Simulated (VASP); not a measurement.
NaF, 4 atoms in the cell. Symmetry: P6_3/mmc, No. 194, hexagonal system. The conventional cell has a = 3.868 Å, b = 3.868 Å, c = 4.551 Å, α = 90.00°, β = 90.00°, γ = 120.00°. Within 3.0 Å of Na (site symmetry -6m2) lie 5 F at 2.23 to 2.28 Å. Within 3.0 Å of F (site symmetry -6m2) lie 5 Na at 2.23 to 2.28 Å. 

- Program: VASP 6.6.1
- Task: single point
- Functional: r2SCAN
- Potentials or basis: VASP PAW PBE potentials, release 64 (Na_pv, F)
- Cutoff: 660 eV
- k mesh: 6 × 6 × 4
- Occupations: gaussian, width 0.01 eV
- Spin: no spin polarisation
- Dipole correction: no
- Further INCAR settings: ALGO = Normal; EDIFF = 1e-06; NBANDS = 22

Potentials or basis: VASP PAW PBE potentials, release 64 (Na_pv, F).

Launch:

```bash
$ cat potpaw_PBE.64/Na_pv/POTCAR potpaw_PBE.64/F/POTCAR > POTCAR
$ cp INCAR.step1 INCAR
$ mpirun -np 1 vasp_std > vasp.out
$ cp INCAR.step2 INCAR
$ mpirun -np 1 vasp_std > vasp.out
```

Hardware: 1 thread of Intel(R) Xeon(R) 6975P-C (Granite Rapids), with other jobs on the host.

Q: How long does it take, and how much memory?

A: It took 44 s on 1 thread of Intel(R) Xeon(R) 6975P-C (Granite Rapids), on a shared host, peak memory 0.21 GiB. Counts: k points 21.
